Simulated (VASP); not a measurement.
# Er4Br (Cmmm) in VASP: a series of runs, part 3 of 3

VASP 6.6.1. Earlier steps stand in the parts before.

**4. Relaxation of cell and atoms, PBE**

This run uses another cell than the first one, of 29.88 Å³/atom.

INCAR

```
PREC = Accurate
ENCUT = 500
EDIFF = 1E-7
ISMEAR = 0
SIGMA = 0.1
LREAL = False
LASPH = True
NELM = 200
ALGO = Normal
ISIF = 3
LWAVE = False
LCHARG = False
GGA = PE
IBRION = 2
NSW = 80
EDIFFG = -0.001
GGA_COMPAT = False
NELMIN = 4
LMAXMIX = 6
```

KPOINTS

```
regular mesh
0
Gamma
  6 6 10
```

POSCAR

```
Er4Br
1.0
    3.9836150657     -5.2917048776      0.0000000000
    3.9836150657      5.2917048776      0.0000000000
    0.0000000000      0.0000000000      3.5437427818
Er Br
4 1
Direct
    0.7696315901      0.2303684099      0.5000000000
    0.2047409042      0.2047409042      0.0000000000
    0.7952590958      0.7952590958      0.0000000000
    0.2303684099      0.7696315901      0.5000000000
    0.5000000000      0.5000000000      0.5000000000
```

Potentials or basis: VASP PAW PBE potentials, release 64 (Er_3, Br), 4f in core.

The run is started by

```sh
$ cat potpaw_PBE.64/Er_3/POTCAR potpaw_PBE.64/Br/POTCAR > POTCAR
$ mpirun -np 1 vasp_std > vasp.out
```

OUTCAR:

```text
PREC = Accurate
   ENCUT = 500
   EDIFF = 1E-7
   ISMEAR = 0
   LREAL = False
   LASPH = True
   NELM = 200
   ISIF = 3
   GGA = PE
   IBRION = 2
   NSW = 80
   EDIFFG = -0.001
   NELMIN = 4

 ion  position               nearest neighbor table
   1  0.770  0.230  0.500-   5 2.85   3 3.43   2 3.43   2 3.43   3 3.43
   2  0.205  0.205  0.000-   5 2.95   5 2.95   3 3.26   1 3.43   1 3.43   4 3.43   4 3.43
   3  0.795  0.795  0.000-   5 2.95   5 2.95   2 3.26   1 3.43   1 3.43   4 3.43   4 3.43
   4  0.230  0.770  0.500-   5 2.85   3 3.43   2 3.43   2 3.43   3 3.43
   5  0.500  0.500  0.500-   1 2.85   4 2.85   3 2.95   2 2.95   2 2.95   3 2.95

  LATTYP: Found a base centered orthorhombic cell.
 ALAT       =     7.9672301314
 B/A-ratio  =     1.3283675230
 C/A-ratio  =     0.4447898107

  Lattice vectors:

 A1 = (   3.9836150657,  -5.2917048776,   0.0000000000)
 A2 = (   3.9836150657,   5.2917048776,   0.0000000000)
 A3 = (   0.0000000000,   0.0000000000,   3.5437427818)

Analysis of symmetry for initial positions (statically):
=====================================================================
 Subroutine PRICEL returns:
 Original cell was already a primitive cell.

 Routine SETGRP: Setting up the symmetry group for a
 base centered orthorhombic supercell.

 Subroutine GETGRP returns: Found  8 space group operations
 (whereof  8 operations were pure point group operations)
 out of a pool of  8 trial point group operations.

The static configuration has the point symmetry D_2h.

Analysis of symmetry for dynamics (positions and initial velocities):
=====================================================================
 Subroutine PRICEL returns:
 Original cell was already a primitive cell.

 Routine SETGRP: Setting up the symmetry group for a
 base centered orthorhombic supercell.

 Subroutine GETGRP returns: Found  8 space group operations
 (whereof  8 operations were pure point group operations)
 out of a pool of  8 trial point group operations.

The dynamic configuration has the point symmetry D_2h.

 Subroutine INISYM returns: Found  8 space group operations
 (whereof  8 operations are pure point group operations),
 and found     1 'primitive' translations

----------------------------------------------------------------------------------------

                                     Primitive cell

  volume of cell :     149.4050

  direct lattice vectors                    reciprocal lattice vectors
     3.983615066 -5.291704878  0.000000000     0.125514135 -0.094487507  0.000000000
     3.983615066  5.291704878  0.000000000     0.125514135  0.094487507  0.000000000
     0.000000000  0.000000000  3.543742782     0.000000000  0.000000000  0.282187524

  length of vectors
     6.623543576  6.623543576  3.543742782     0.157104064  0.157104064  0.282187524

  position of ions in fractional coordinates (direct lattice)
     0.769631590  0.230368410  0.500000000
     0.204740904  0.204740904  0.000000000
     0.795259096  0.795259096  0.000000000
     0.230368410  0.769631590  0.500000000
     0.500000000  0.500000000  0.500000000

  ion indices of the primitive-cell ions
   primitive index   ion index
                 1           1
                 2           2
                 3           3
                 4           4
[... 54 lines left out ...]
 [... further k-points ...]
   k-points           NKPTS =     78   k-points in BZ     NKDIM =     78   number of bands    NBANDS=     25
   number of dos      NEDOS =    301   number of ions     NIONS =      5
   total plane-waves  NPLWV =  64512
   dimension x,y,z NGX =    48 NGY =   48 NGZ =   28
   dimension x,y,z NGXF=    96 NGYF=   96 NGZF=   56
   ions per type =               4   1
   NGX,Y,Z   is equivalent  to a cutoff of  12.05, 12.05, 13.14 a.u.
   NGXF,Y,Z  is equivalent  to a cutoff of  24.10, 24.10, 26.27 a.u.
 SYSTEM =  unknown system
   PREC   = accura    normal or accurate (medium, high low for compatibility)
   ISTART =      0    job   : 0-new  1-cont  2-samecut
   ICHARG =      2    charge: 1-file 2-atom 10-const
   ISPIN  =      1    spin polarized calculation?
   LNONCOLLINEAR =      F non collinear calculations
   LSORBIT =      F    spin-orbit coupling
   LASPH  =      T    aspherical Exc in radial PAW
   ENCUT  =  500.0 eV  36.75 Ry    6.06 a.u.  12.08 12.08  6.46*2*pi/ulx,y,z
   NELM   =    200;   NELMIN=  4; NELMDL= -5     # of ELM steps
   EDIFF  = 0.1E-06   stopping-criterion for ELM
   LREAL  =      F    real-space projection
   EDIFFG = -.1E-02   stopping-criterion for IOM
   NSW    =     80    number of steps for IOM
   IBRION =      2    ionic relax: 0-MD 1-quasi-New 2-CG
   NFREE  =      1    steps in history (QN), initial steepest desc. (CG)
   ISIF   =      3    stress and relaxation
   ISYM   =      2    0-nonsym 1-usesym 2-fastsym
   POTIM  = 0.5000    time-step for ionic-motion
   TEBEG  =    0.0;   TEEND  =   0.0 temperature during run
   PSTRESS=    0.0 pullay stress
   NELECT =      43.0000    total number of electrons
   NUPDOWN=      -1.0000    fix difference up-down
   EMIN   =  10.00;   EMAX   =-10.00  energy-range for DOS
   EFERMI =   0.00;   METHOD = LEGACY
   ISMEAR =     0;   SIGMA  =   0.10  broadening in eV -4-tet -1-fermi 0-gaus
   EFERMI_NEDOS =   21; number of points for ismear=-14 and -15
   IALGO  =     38    algorithm
   IMIX   =      4    mixing-type and parameters
     AMIX     =   0.40;   BMIX     =  1.00
     AMIX_MAG =   1.60;   BMIX_MAG =  1.00
  volume/ion in A,a.u.               =      29.88       201.65
  Fermi-wavevector in a.u.,A,eV,Ry     =   1.080876  2.042560 15.895594  1.168293
  Thomas-Fermi vector in A             =   2.216878
   LORBIT       =      0    0 simple, 1 ext, 2 COOP (PROOUT), +10 PAW based schemes
   GGA     = PE    functional components
   LHFCALC =     F    Hartree Fock is set to
   AEXX    =    0.0000 exact exchange contribution
   IVDW    =     0    specifies the selected vdW correction
   LEPSILON=     F    determine dielectric tensor
   LRPA    =     F    only Hartree local field effects (RPA)
 conjugate gradient relaxation of ions
 non-spin polarized calculation
 Gauss-broadening in eV      SIGMA  =   0.10
  energy-cutoff  :      500.00
  volume of cell :      149.41
 maximum number of plane-waves:      3825
   NGX = 25   NGY = 25   NGZ = 13

--------------------------------------- Ionic step        1  -------------------------------------------

 number of electron      42.9999995 magnetization

 Free energy of the ion-electron system (eV)
  ---------------------------------------------------
  ext. energy  EPLUGINS =         0.00000000
  ---------------------------------------------------
  free energy    TOTEN  =       -21.16485680 eV

  energy without entropy =      -21.13329345  energy(sigma->0) =      -21.14907512

------------------------ aborting loop because EDIFF is reached ----------------------------------------

  FORCE on cell =-STRESS in cart. coord.  units (eV):
  Direction    XX          YY          ZZ          XY          YZ          ZX
  --------------------------------------------------------------------------------------
  -------------------------------------------------------------------------------------
  Total        0.2027280      0.3183679      0.3158675      0.0000000      0.0000000      0.0000000
  in kB        2.1739976      3.4140881      3.3872738      0.0000000      0.0000000      0.0000000
  external PRESSURE =       2.9917865 kB  Pullay stress =       0.0000000 kB
[... 260 lines left out ...]
--------------------------------------- Ionic step        8  -------------------------------------------

 number of electron      42.9999996 magnetization

 Free energy of the ion-electron system (eV)
  ---------------------------------------------------
  ext. energy  EPLUGINS =         0.00000000
  ---------------------------------------------------
  free energy    TOTEN  =       -21.16609435 eV

  energy without entropy =      -21.13435681  energy(sigma->0) =      -21.15022558

 E-fermi :   3.2903     XC(G=0):  -9.6791

 val. band max:        3.2899497870   @ k =   0.0000   0.0000   0.5000
 cond. band min:       3.2914192882   @ k =  -0.3333   0.3333   0.3000
 fundamental gap:      0.0014695012
 Fermi energy:         3.2903177020

 k-point     1 :       0.0000    0.0000    0.0000
  band No.  band energies     occupation
      1     -21.8738      2.00000
      2     -21.7540      2.00000
      3     -21.6805      2.00000
      4     -21.5465      2.00000
      5     -21.4835      2.00000
      6     -21.4753      2.00000
[... 661 lines left out ...]
     24       4.0489      0.00000
     25       4.4236      0.00000

 [... further k-points ...]

------------------------ aborting loop because EDIFF is reached ----------------------------------------

  FORCE on cell =-STRESS in cart. coord.  units (eV):
  Direction    XX          YY          ZZ          XY          YZ          ZX
  --------------------------------------------------------------------------------------
  -------------------------------------------------------------------------------------
  Total        0.0012217     -0.0004172      0.0014627      0.0000000      0.0000000      0.0000000
  in kB        0.0130278     -0.0044492      0.0155969      0.0000000      0.0000000      0.0000000
  external PRESSURE =       0.0080585 kB  Pullay stress =       0.0000000 kB
[... 20 lines left out ...]
  FREE ENERGIE OF THE ION-ELECTRON SYSTEM (eV)
  ---------------------------------------------------
  free  energy   TOTEN  =       -21.1660943492 eV

  energy  without entropy=      -21.1343568059  energy(sigma->0) =      -21.15022558

 reached required accuracy - stopping structural energy minimisation
```

CONTCAR:

```text
Er4Br
   1.00000000000000
     3.9830770314524644   -5.3047706685211740    0.0000000000000000
     3.9830770314524644    5.3047706685211740    0.0000000000000000
     0.0000000000000000    0.0000000000000000    3.5554742724215145
  Er              Br
     4     1
Direct
     0.7693308153904536    0.2306691846095465    0.5000000000000000
     0.2054163358555602    0.2054163358555602    0.0000000000000000
     0.7945836641444398    0.7945836641444398    0.0000000000000000
     0.2306691846095465    0.7693308153904536    0.5000000000000000
     0.5000000000000000    0.5000000000000000    0.5000000000000000

  0.00000000E+00  0.00000000E+00  0.00000000E+00
  0.00000000E+00  0.00000000E+00  0.00000000E+00
  0.00000000E+00  0.00000000E+00  0.00000000E+00
  0.00000000E+00  0.00000000E+00  0.00000000E+00
  0.00000000E+00  0.00000000E+00  0.00000000E+00
```

Wall time 22 min (1 thread of Intel Xeon Platinum 8259CL at 2.50GHz (Skylake/Cascade Lake), shared host); peak memory 0.42 GiB.

Results:

- Free energy: -21.1661 eV
- Relaxed volume: 30.05 Å³/atom
- Relaxed cell: a = 6.634 Å, b = 6.634 Å, c = 3.555 Å, α = 90.00°, β = 90.00°, γ = 106.20°
- Space group after relaxing (to 0.1 Å): Cmmm (No. 65)
- Energy gained by relaxing: 0.2 meV/atom
- Ionic steps: 8
- Pressure after relaxing: 0.0 GPa
- Band gap on the k mesh: zero (an odd number of electrons rules out a gap without spin polarisation)

Step by step:
| step | energy change (eV) | largest force (eV/Å) | pressure (GPa) | volume (Å³) |
| --- | --- | --- | --- | --- |
| 1 | 0.0000 | 0.0463 | 0.30 | 149.41 |
| 2 | -0.0010 | 0.0137 | -0.09 | 150.61 |
| 3 | -0.0011 | 0.0199 | -0.02 | 150.40 |
| 4 | -0.0012 | 0.0148 | -0.02 | 150.36 |
| 5 | -0.0012 | 0.0048 | 0.00 | 150.27 |
| 6 | -0.0012 | 0.0039 | 0.00 | 150.27 |
| 7 | -0.0012 | 0.0017 | 0.00 | 150.26 |
| 8 | -0.0012 | 0.0002 | 0.00 | 150.25 |

Final structure:
```
Er Br
1.0
     3.98308   -5.30477    0.00000
     3.98308    5.30477    0.00000
     0.00000    0.00000    3.55547
Er Br
4 1
Direct
  0.76933 0.23067 0.50000
  0.20542 0.20542 0.00000
  0.79458 0.79458 0.00000
  0.23067 0.76933 0.50000
  0.50000 0.50000 0.50000
```

Levels at points of the mesh, in eV from the Fermi level:
| k point | band 18 | band 19 | band 20 | band 21 | band 22 | band 23 | band 24 | band 25 |
| --- | --- | --- | --- | --- | --- | --- | --- | --- |
| (0.00, 0.00, 0.00) | -1.49 | -1.39 | -0.68 | -0.64 | -0.38 | 1.60 | 1.71 | 1.80 |
| (0.50, 0.00, 0.00) | -2.73 | -1.45 | -0.93 | -0.47 | -0.08 | 1.03 | 1.47 | 1.52 |
| (0.50, 0.50, 0.00) | -2.49 | -1.06 | -0.87 | 0.02 | 0.06 | 0.10 | 0.56 | 1.02 |
| (0.00, 0.00, 0.50) | -0.97 | -0.28 | -0.07 | -0.01 | 0.00 | 0.16 | 0.27 | 0.57 |
| (0.50, 0.00, 0.50) | -1.02 | -0.82 | -0.58 | -0.44 | -0.02 | 0.14 | 0.93 | 1.16 |
| (0.50, 0.50, 0.50) | -1.00 | -0.98 | -0.96 | -0.74 | -0.72 | 0.65 | 1.44 | 2.07 |

Caveat: spin-orbit coupling is left out, which moves the levels of the heavy elements; the 4f electrons are frozen in the core, so they carry no moment and show no levels; the run has no spin polarisation.

**5. Single point, PBE (28.09 Å³/atom)**

INCAR

```
SYSTEM = Er4Br
  PREC = Accurate
  ENCUT = 500
  EDIFF = 1E-6
  ISMEAR = 0
  SIGMA = 0.1
  LREAL = .FALSE.
  LASPH = .TRUE.
  NELM = 200
  ALGO = Normal
  ISIF = 2
  LWAVE = .FALSE.
  LCHARG = .TRUE.
  GGA = PE
  LELF = .TRUE.
  LVHAR = .TRUE.
  NBANDS = 30
  GGA_COMPAT = .FALSE.
  LMAXMIX = 6
```

KPOINTS

```
regular mesh
0
G
  6 6 10
  0 0 0
```

POSCAR

```
Er4Br
1.0
    3.8923714736     -5.2035380905      0.0000000000
    3.8923714736      5.2035380905      0.0000000000
    0.0000000000      0.0000000000      3.4669693927
Er Br
4 1
Direct
    0.7683258757      0.2316741243      0.5000000000
    0.2061490850      0.2061490850      0.0000000000
    0.7938509150      0.7938509150      0.0000000000
    0.2316741243      0.7683258757      0.5000000000
    0.5000000000      0.5000000000      0.5000000000
```

Potentials or basis: VASP PAW PBE potentials, release 64 (Er_3, Br), 4f in core.

The run is started by

```sh
$ cat potpaw_PBE.64/Er_3/POTCAR potpaw_PBE.64/Br/POTCAR > POTCAR
$ mpirun -np 1 vasp_std > vasp.out
```

OUTCAR:

```text
SYSTEM = Er4Br
   PREC = Accurate
   ENCUT = 500
   EDIFF = 1E-6
   ISMEAR = 0
   LREAL = .FALSE.
   LASPH = .TRUE.
   NELM = 200
   ISIF = 2
   GGA = PE

 ion  position               nearest neighbor table
   1  0.768  0.232  0.500-   5 2.79   3 3.38   2 3.38   2 3.38   3 3.38
   2  0.206  0.206  0.000-   5 2.87   5 2.87   3 3.21   1 3.38   1 3.38   4 3.38   4 3.38
   3  0.794  0.794  0.000-   5 2.87   5 2.87   2 3.21   1 3.38   1 3.38   4 3.38   4 3.38
   4  0.232  0.768  0.500-   5 2.79   3 3.38   2 3.38   2 3.38   3 3.38
   5  0.500  0.500  0.500-   1 2.79   4 2.79   3 2.87   2 2.87   2 2.87   3 2.87

  LATTYP: Found a base centered orthorhombic cell.
 ALAT       =     7.7847429472
 B/A-ratio  =     1.3368554687
 C/A-ratio  =     0.4453543831

  Lattice vectors:

 A1 = (   3.8923714736,  -5.2035380905,   0.0000000000)
 A2 = (   3.8923714736,   5.2035380905,   0.0000000000)
 A3 = (   0.0000000000,   0.0000000000,   3.4669693927)

Analysis of symmetry for initial positions (statically):
=====================================================================
 Subroutine PRICEL returns:
 Original cell was already a primitive cell.

[... 178 lines left out ...]
 cond. band min:       3.6393477862   @ k =   0.5000   0.3333   0.3000
 fundamental gap:      0.0011829380
 Fermi energy:         3.6391417788

 k-point     1 :       0.0000    0.0000    0.0000
  band No.  band energies     occupation
      1     -21.4421      2.00000
      2     -21.2746      2.00000
      3     -21.1777      2.00000
      4     -21.0044      2.00000
      5     -20.9382      2.00000
      6     -20.9247      2.00000
[... 781 lines left out ...]
     29       6.4270      0.00000
     30       6.9078      0.00000

 [... further k-points ...]

------------------------ aborting loop because EDIFF is reached ----------------------------------------

  FORCE on cell =-STRESS in cart. coord.  units (eV):
  Direction    XX          YY          ZZ          XY          YZ          ZX
  --------------------------------------------------------------------------------------
  -------------------------------------------------------------------------------------
  Total        3.0192303      3.1481817      3.1079109      0.0000000      0.0000000      0.0000000
  in kB       34.4440179     35.9151218     35.4557045      0.0000000      0.0000000      0.0000000
  external PRESSURE =      35.2716147 kB  Pullay stress =       0.0000000 kB

 VOLUME and BASIS-vectors are now :
 -----------------------------------------------------------------------------
  energy-cutoff  :      500.00
  volume of cell :      140.44
      direct lattice vectors                 reciprocal lattice vectors
     3.892371474 -5.203538091  0.000000000     0.128456393 -0.096088467  0.000000000
     3.892371474  5.203538091  0.000000000     0.128456393  0.096088467  0.000000000
     0.000000000  0.000000000  3.466969393     0.000000000  0.000000000  0.288436351

 POSITION                                       TOTAL-FORCE (eV/Angst)
 -----------------------------------------------------------------------------------
      3.89237     -2.79249      1.73348         0.000000      0.018864      0.000000
      1.60482      0.00000      0.00000         0.035277      0.000000     -0.000000
      6.17993      0.00000      0.00000        -0.035277      0.000000      0.000000
      3.89237      2.79249      1.73348         0.000000     -0.018864     -0.000000
      3.89237      0.00000      1.73348        -0.000000      0.000000      0.000000
 -----------------------------------------------------------------------------------
    total drift:                               -0.000000     -0.000000     -0.000000

  FREE ENERGIE OF THE ION-ELECTRON SYSTEM (eV)
  ---------------------------------------------------
  free  energy   TOTEN  =       -21.0642375759 eV

  energy  without entropy=      -21.0343910425  energy(sigma->0) =      -21.04931431
```

stdout:

```text
POSCAR found type information on POSCAR ErBr
 POSCAR found :  2 types and       5 ions
 scaLAPACK will be used
 LDA part: xc-table for (Slater+PW92), standard interpolation
 POSCAR, INCAR and KPOINTS ok, starting setup
 FFT: planning ... GRIDC
 FFT: planning ... GRID_SOFT
 FFT: planning ... GRID
 WAVECAR not read
 entering main loop
```

Wall time 5.4 min (1 thread of Intel Xeon Platinum 8259CL at 2.50GHz (Skylake/Cascade Lake), shared host); peak memory 0.42 GiB.

Results:

```yaml
Free_energy: -21.0642 eV
Pressure: 3.5 GPa
Largest_force: 0.035 eV/Å
Band_gap_on_the_k_mesh: zero (an odd number of electrons rules out a gap without spin polarisation)
```

Forces on the atoms (eV/Å):
```
Er   0.000  0.019  0.000
Er   0.035  0.000  0.000
Er  -0.035  0.000  0.000
Er   0.000 -0.019  0.000
Br   0.000  0.000  0.000
```

Stress tensor (GPa, compression positive):
```
3.44 0.00 0.00
0.00 3.59 0.00
0.00 0.00 3.55
```

Caveat: the cell stands under pressure; spin-orbit coupling is left out, which moves the levels of the heavy elements; the 4f electrons are frozen in the core, so they carry no moment and show no levels; the run has no spin polarisation. Spin polarisation is off, so any magnetic state and its effect on volume and gap are missing.

**6. Summary**

```tsv
task	cell	gap on the mesh (eV)	pressure (GPa)
relaxation of shape and atoms at fixed volume	relaxed from a = 6.493, b = 6.493, c = 3.470 Å, angles 90.0, 90.0, 106.2°, 5 atoms, atomic positions A	none	3.5
relaxation of shape and atoms at fixed volume	relaxed from a = 6.557, b = 6.557, c = 3.508 Å, angles 90.0, 90.0, 106.1°, 5 atoms, atomic positions B	none	1.8
relaxation of cell and atoms	relaxed from a = 6.624, b = 6.624, c = 3.544 Å, angles 90.0, 90.0, 106.1°, 5 atoms, atomic positions B	none	0.0
single point	a = 6.498, b = 6.498, c = 3.467 Å, angles 90.0, 90.0, 106.4°, 5 atoms, atomic positions C	none	3.5
```

Alike in all rows: level PBE; potentials or basis VASP PAW PBE potentials, release 64 (Er_3, Br), 4f in core; no spin polarisation; k mesh 6 × 6 × 10; cutoff (eV) 500; smearing gaussian 0.1 eV.

Caveats: spin-orbit coupling is left out, which moves the levels of the heavy elements; the 4f electrons are frozen in the core, so they carry no moment and show no levels; the run has no spin polarisation; the cell stands under pressure (at least some runs).

Absolute energies hang on the potentials; compare differences alone.
